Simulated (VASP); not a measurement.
# Br (Fm-3m) in VASP: further runs

Br is run at these levels: LDA; tasks: single point, relaxation of cell and atoms.

All numbers are computed with VASP 6.6.1; they aren't measurements. Logs are shortened: lines on timing, memory, paths and dates and some standing lists are left out, and cuts for length are marked.

### 1 The cell of the first run

Symmetry: Fm-3m, No. 225, cubic system. Conventional cell: a = 4.041 Å, b = 4.041 Å, c = 4.041 Å, α = 90.00°, β = 90.00°, γ = 90.00°. Br (site symmetry m-3m) has 12 Br at 2.86 Å within 3.8 Å.

### 2 Single point, LDA

INCAR

```
PREC = Accurate
ENCUT = 500
EDIFF = 1E-6
ISMEAR = -1
SIGMA = 0.1
LREAL = False
LASPH = True
NELM = 120
ALGO = Normal
ISIF = 2
LWAVE = False
LCHARG = False
NBANDS = 10
GGA_COMPAT = False
```

KPOINTS

```
regular mesh
0
Gamma
  15 15 15
```

POSCAR

```
Br
1.0
    0.0000000000      2.0202574938      2.0202574938
    2.0202574938      0.0000000000      2.0202574938
    2.0202574938      2.0202574938      0.0000000000
Br
1
Direct
    0.0000000000      0.0000000000      0.0000000000
```

Potentials or basis: VASP PAW LDA potentials, release 64 (Br).

Run with:

```bash
$ cat potpaw_LDA.64/Br/POTCAR > POTCAR
$ mpirun -np 1 vasp_std > vasp.out
```

OUTCAR:

```text
PREC = Accurate
   ENCUT = 500
   EDIFF = 1E-6
   ISMEAR = -1
   LREAL = False
   LASPH = True
   NELM = 120
   ISIF = 2

 ion  position               nearest neighbor table
   1  0.000  0.000  0.000-

  LATTYP: Found a face centered cubic cell.
 ALAT       =     4.0405149876

  Lattice vectors:

 A1 = (   0.0000000000,   2.0202574938,   2.0202574938)
 A2 = (   2.0202574938,   0.0000000000,   2.0202574938)
 A3 = (   2.0202574938,   2.0202574938,   0.0000000000)

Analysis of symmetry for initial positions (statically):
=====================================================================
 Subroutine PRICEL returns:
 Original cell was already a primitive cell.

 Routine SETGRP: Setting up the symmetry group for a
 face centered cubic supercell.

 Subroutine GETGRP returns: Found 48 space group operations
 (whereof 48 operations were pure point group operations)
 out of a pool of 48 trial point group operations.

The static configuration has the point symmetry O_h .

Analysis of symmetry for dynamics (positions and initial velocities):
=====================================================================
 Subroutine PRICEL returns:
 Original cell was already a primitive cell.

 Routine SETGRP: Setting up the symmetry group for a
 face centered cubic supercell.

 Subroutine GETGRP returns: Found 48 space group operations
 (whereof 48 operations were pure point group operations)
 out of a pool of 48 trial point group operations.

The dynamic configuration has the point symmetry O_h .

 Subroutine INISYM returns: Found 48 space group operations
 (whereof 48 operations are pure point group operations),
 and found     1 'primitive' translations

----------------------------------------------------------------------------------------

                                     Primitive cell

  volume of cell :      16.4911

  direct lattice vectors                    reciprocal lattice vectors
     0.000000000  2.020257494  2.020257494    -0.247493204  0.247493204  0.247493204
     2.020257494  0.000000000  2.020257494     0.247493204 -0.247493204  0.247493204
     2.020257494  2.020257494  0.000000000     0.247493204  0.247493204 -0.247493204

  length of vectors
     2.857075547  2.857075547  2.857075547     0.428670804  0.428670804  0.428670804

  position of ions in fractional coordinates (direct lattice)
     0.000000000  0.000000000  0.000000000

  ion indices of the primitive-cell ions
   primitive index   ion index
                 1           1

----------------------------------------------------------------------------------------

 KPOINTS: regular mesh

Automatic generation of k-mesh.
 Grid dimensions read from file:
 generate k-points for:   15   15   15

 Generating k-lattice:

  Cartesian coordinates                     Fractional coordinates (reciprocal lattice)
    -0.016499547  0.016499547  0.016499547     0.066666667  0.000000000  0.000000000
     0.016499547 -0.016499547  0.016499547     0.000000000  0.066666667  0.000000000
     0.016499547  0.016499547 -0.016499547     0.000000000  0.000000000  0.066666667

  Length of vectors
     0.028578054  0.028578054  0.028578054

  Shift w.r.t. Gamma in fractional coordinates (k-lattice)
     0.000000000  0.000000000  0.000000000

 Subroutine IBZKPT returns following result:
 ===========================================

 Found    120 irreducible k-points:

 Following reciprocal coordinates:
            Coordinates               Weight
  0.000000  0.000000  0.000000      1.000000
  0.066667  0.000000  0.000000      8.000000
  0.133333  0.000000  0.000000      8.000000
  0.200000  0.000000  0.000000      8.000000
  0.266667  0.000000  0.000000      8.000000
  0.333333  0.000000  0.000000      8.000000
[... 16 lines left out ...]
  0.133333  0.133333  0.000000      6.000000
  0.200000  0.133333  0.000000     24.000000
 [... further k-points ...]
   k-points           NKPTS =    120   k-points in BZ     NKDIM =    120   number of bands    NBANDS=     10
   number of dos      NEDOS =    301   number of ions     NIONS =      1
   total plane-waves  NPLWV =  13824
   dimension x,y,z NGX =    24 NGY =   24 NGZ =   24
   dimension x,y,z NGXF=    48 NGYF=   48 NGZF=   48
   ions per type =               1
   NGX,Y,Z   is equivalent  to a cutoff of  13.96, 13.96, 13.96 a.u.
   NGXF,Y,Z  is equivalent  to a cutoff of  27.93, 27.93, 27.93 a.u.
 SYSTEM =  unknown system
   PREC   = accura    normal or accurate (medium, high low for compatibility)
   ISTART =      0    job   : 0-new  1-cont  2-samecut
   ICHARG =      2    charge: 1-file 2-atom 10-const
   ISPIN  =      1    spin polarized calculation?
   LNONCOLLINEAR =      F non collinear calculations
   LSORBIT =      F    spin-orbit coupling
   LASPH  =      T    aspherical Exc in radial PAW
   ENCUT  =  500.0 eV  36.75 Ry    6.06 a.u.   5.21  5.21  5.21*2*pi/ulx,y,z
   NELM   =    120;   NELMIN=  2; NELMDL= -5     # of ELM steps
   EDIFF  = 0.1E-05   stopping-criterion for ELM
   LREAL  =      F    real-space projection
   EDIFFG = 0.1E-04   stopping-criterion for IOM
   NSW    =      0    number of steps for IOM
   IBRION =     -1    ionic relax: 0-MD 1-quasi-New 2-CG
   NFREE  =      0    steps in history (QN), initial steepest desc. (CG)
   ISIF   =      2    stress and relaxation
   ISYM   =      2    0-nonsym 1-usesym 2-fastsym
   POTIM  = 0.5000    time-step for ionic-motion
   TEBEG  =    0.0;   TEEND  =   0.0 temperature during run
   PSTRESS=    0.0 pullay stress
   NELECT =       7.0000    total number of electrons
   NUPDOWN=      -1.0000    fix difference up-down
   EMIN   =  10.00;   EMAX   =-10.00  energy-range for DOS
   EFERMI =   0.00;   METHOD = LEGACY
   ISMEAR =    -1;   SIGMA  =   0.10  broadening in eV -4-tet -1-fermi 0-gaus
   EFERMI_NEDOS =   21; number of points for ismear=-14 and -15
   IALGO  =     38    algorithm
   IMIX   =      4    mixing-type and parameters
     AMIX     =   0.40;   BMIX     =  1.00
     AMIX_MAG =   1.60;   BMIX_MAG =  1.00
  volume/ion in A,a.u.               =      16.49       111.29
  Fermi-wavevector in a.u.,A,eV,Ry     =   1.230337  2.325000 20.595538  1.513729
  Thomas-Fermi vector in A             =   2.365190
   LORBIT       =      0    0 simple, 1 ext, 2 COOP (PROOUT), +10 PAW based schemes
   GGA     = CA    functional components
   LHFCALC =     F    Hartree Fock is set to
   AEXX    =    0.0000 exact exchange contribution
   IVDW    =     0    specifies the selected vdW correction
   LEPSILON=     F    determine dielectric tensor
   LRPA    =     F    only Hartree local field effects (RPA)
 non-spin polarized calculation
  energy-cutoff  :      500.00
  volume of cell :       16.49
 maximum number of plane-waves:       432
 NGX is ok and might be reduce to    24

 number of electron       7.0000000 magnetization

 Free energy of the ion-electron system (eV)
  ---------------------------------------------------
  ext. energy  EPLUGINS =         0.00000000
  ---------------------------------------------------
  free energy    TOTEN  =        -1.12881588 eV

  energy without entropy =       -1.10394929  energy(sigma->0) =       -1.11638259

 E-fermi :   7.9523     XC(G=0): -11.8430

 val. band max:        7.9409605911   @ k =   0.4000   0.2000   0.0667
 cond. band min:       7.9581308161   @ k =   0.3333   0.1333   0.0000
 fundamental gap:      0.0171702250
 Fermi energy:         7.9522536775

 k-point     1 :       0.0000    0.0000    0.0000
  band No.  band energies     occupation
      1     -11.5581      2.00000
      2      10.0239      0.00000
      3      10.0239      0.00000
      4      10.0239      0.00000
      5      19.9484      0.00000
      6      20.4357      0.00000
      7      20.4357      0.00000
      8      20.4357      0.00000
      9      24.7153      0.00000
     10      26.7776      0.00000

 k-point     2 :       0.0667    0.0000    0.0000
  band No.  band energies     occupation
      1     -11.4566      2.00000
      2       9.3339      0.00000
      3       9.9418      0.00000
      4       9.9418      0.00000
      5      19.8261      0.00000
      6      20.6129      0.00000
      7      20.6274      0.00000
      8      20.6274      0.00000
      9      25.6614      0.00000
     10      26.1283      0.00000

 k-point     3 :       0.1333    0.0000    0.0000
  band No.  band energies     occupation
      1     -11.1555      2.00000
      2       7.6728      1.88472
      3       9.7240      0.00000
      4       9.7240      0.00000
      5      18.9365      0.00000
      6      21.0666      0.00000
      7      21.0666      0.00000
      8      21.9498      0.00000
      9      25.1391      0.00000
     10      25.1391      0.00000

 k-point     4 :       0.2000    0.0000    0.0000
  band No.  band energies     occupation
      1     -10.6656      2.00000
      2       5.6354      2.00000
      3       9.4357      0.00000
      4       9.4357      0.00000
      5      18.1225      0.00000
      6      21.2565      0.00000
      7      21.2565      0.00000
      8      23.5340      0.00000
      9      24.8812      0.00000
     10      24.8812      0.00000

 k-point     5 :       0.2667    0.0000    0.0000
  band No.  band energies     occupation
      1     -10.0112      2.00000
      2       3.5657      2.00000
      3       9.1422      0.00001
      4       9.1422      0.00001
      5      17.4908      0.00000
      6      20.8356      0.00000
      7      20.8356      0.00000
      8      24.4422      0.00000
      9      25.8036      0.00000
     10      25.8036      0.00000

 k-point     6 :       0.3333    0.0000    0.0000
  band No.  band energies     occupation
      1      -9.2437      2.00000
      2       1.6630      2.00000
      3       8.8912      0.00017
      4       8.8912      0.00017
      5      17.0420      0.00000
      6      20.2246      0.00000
      7      20.2246      0.00000
      8      24.0157      0.00000
      9      27.4709      0.00000
     10      27.4709      0.00000
[... 183 lines left out ...]
 k-point    21 :      -0.1333    0.0667    0.0000
  band No.  band energies     occupation
      1     -10.9241      2.00000
      2       6.9398      1.99992
      3       8.8659      0.00022
      4       9.8687      0.00000
      5      18.9478      0.00000
      6      20.9542      0.00000
      7      21.1107      0.00000
      8      22.4941      0.00000
      9      23.7766      0.00000
     10      26.1234      0.00000

 k-point    22 :      -0.0667    0.0667    0.0000
  band No.  band energies     occupation
      1     -11.2886      2.00000
      2       8.5640      0.00440
      3       9.3912      0.00000
      4       9.9944      0.00000
      5      19.5782      0.00000
      6      20.3943      0.00000
      7      20.7320      0.00000
      8      21.7782      0.00000
      9      24.8111      0.00000
     10      26.0733      0.00000

 k-point    23 :       0.1333    0.1333    0.0000
  band No.  band energies     occupation
      1     -11.0207      2.00000
      2       8.1777      0.18994
      3       8.9726      0.00007
      4       8.9726      0.00007
      5      18.0207      0.00000
      6      20.7107      0.00000
      7      22.2244      0.00000
      8      22.2244      0.00000
      9      23.6822      0.00000
     10      27.3298      0.00000

 k-point    24 :       0.2000    0.1333    0.0000
  band No.  band energies     occupation
      1     -10.6590      2.00000
      2       6.7930      1.99998
      3       8.5516      0.00498
      4       8.7441      0.00073
      5      17.5552      0.00000
      6      19.9109      0.00000
      7      22.2611      0.00000
      8      22.9263      0.00000
      9      25.0493      0.00000
     10      27.3200      0.00000

 [... further k-points ...]

------------------------ aborting loop because EDIFF is reached ----------------------------------------

  FORCE on cell =-STRESS in cart. coord.  units (eV):
  Direction    XX          YY          ZZ          XY          YZ          ZX
  --------------------------------------------------------------------------------------
  -------------------------------------------------------------------------------------
  Total        3.6384486      3.6384486      3.6384486      0.0000000     -0.0000000     -0.0000000
  in kB      353.4896076    353.4896076    353.4896076      0.0000000     -0.0000000     -0.0000000
  external PRESSURE =     353.4896076 kB  Pullay stress =       0.0000000 kB

 VOLUME and BASIS-vectors are now :
 -----------------------------------------------------------------------------
  energy-cutoff  :      500.00
  volume of cell :       16.49
      direct lattice vectors                 reciprocal lattice vectors
     0.000000000  2.020257494  2.020257494    -0.247493204  0.247493204  0.247493204
     2.020257494  0.000000000  2.020257494     0.247493204 -0.247493204  0.247493204
     2.020257494  2.020257494  0.000000000     0.247493204  0.247493204 -0.247493204

 POSITION                                       TOTAL-FORCE (eV/Angst)
 -----------------------------------------------------------------------------------
      0.00000      0.00000      0.00000         0.000000      0.000000     -0.000000
 -----------------------------------------------------------------------------------
    total drift:                                0.000000     -0.000000     -0.000000

  FREE ENERGIE OF THE ION-ELECTRON SYSTEM (eV)
  ---------------------------------------------------
  free  energy   TOTEN  =        -1.1288158849 eV

  energy  without entropy=       -1.1039492924  energy(sigma->0) =       -1.11638259
```

It took 7.6 s on 1 thread of Intel Xeon (Emerald Rapids), shared host; peak memory 0.14 GiB.

Results:

```
Free energy            : -1.1288 eV
Pressure               : 35.3 GPa
Band gap on the k mesh : zero (an odd number of electrons rules out a gap without spin polarisation)
```

Levels at points of the mesh, in eV from the Fermi level:
| k point | band 2 | band 3 | band 4 | band 5 | band 6 | band 7 |
| --- | --- | --- | --- | --- | --- | --- |
| (0.00, 0.00, 0.00) | 2.07 | 2.07 | 2.07 | 12.00 | 12.48 | 12.48 |

Caveat: the cell stands under pressure; an odd number of electrons without spin polarisation forces a metal; a magnetic or distorted state may lie lower.

### 3 Single point, LDA (16.52 Å³/atom)

INCAR

```
PREC = Accurate ; ENCUT = 500
EDIFF = 1E-6 ; ISMEAR = -1
SIGMA = 0.1 ; LREAL = False
LASPH = True ; NELM = 120
ALGO = Normal ; ISIF = 2
LWAVE = False ; LCHARG = False
GGA = CA ; NBANDS = 10
GGA_COMPAT = False
```

KPOINTS

```
Automatic mesh
0
Gamma
  15 15 15
```

POSCAR

```
Br
1.0
    0.0000000000      2.0215548868      2.0215548868
    2.0215548868      0.0000000000      2.0215548868
    2.0215548868      2.0215548868      0.0000000000
Br
1
Direct
    0.0000000000      0.0000000000      0.0000000000
```

Potentials or basis: VASP PAW LDA potentials, release 64 (Br).

Run with:

```bash
$ cat potpaw_LDA.64/Br/POTCAR > POTCAR
$ mpirun -np 1 vasp_std > vasp.out
```

Run time: 18 s. Hardware: 1 thread of Intel Xeon 8481C, shared host; peak memory 0.14 GiB.

Results (log left out):

| Property | Result |
| --- | --- |
| Free energy | -1.1358 eV |
| Pressure | 35.0 GPa |
| Band gap on the k mesh | zero (an odd number of electrons rules out a gap without spin polarisation) |

Levels at points of the mesh, in eV from the Fermi level:
```
           k point  band 1  band 2  band 3  band 4  band 5  band 6  band 7  band 8
(0.00, 0.00, 0.00)  -19.49    2.06    2.06    2.06   11.97   12.48   12.48   12.48
```

Caveat: the cell stands under pressure; an odd number of electrons without spin polarisation forces a metal; a magnetic or distorted state may lie lower.

(Part 1 of 2 ends here.)

The gap in the log of VASP goes by the Fermi energy; the results here count the filled bands.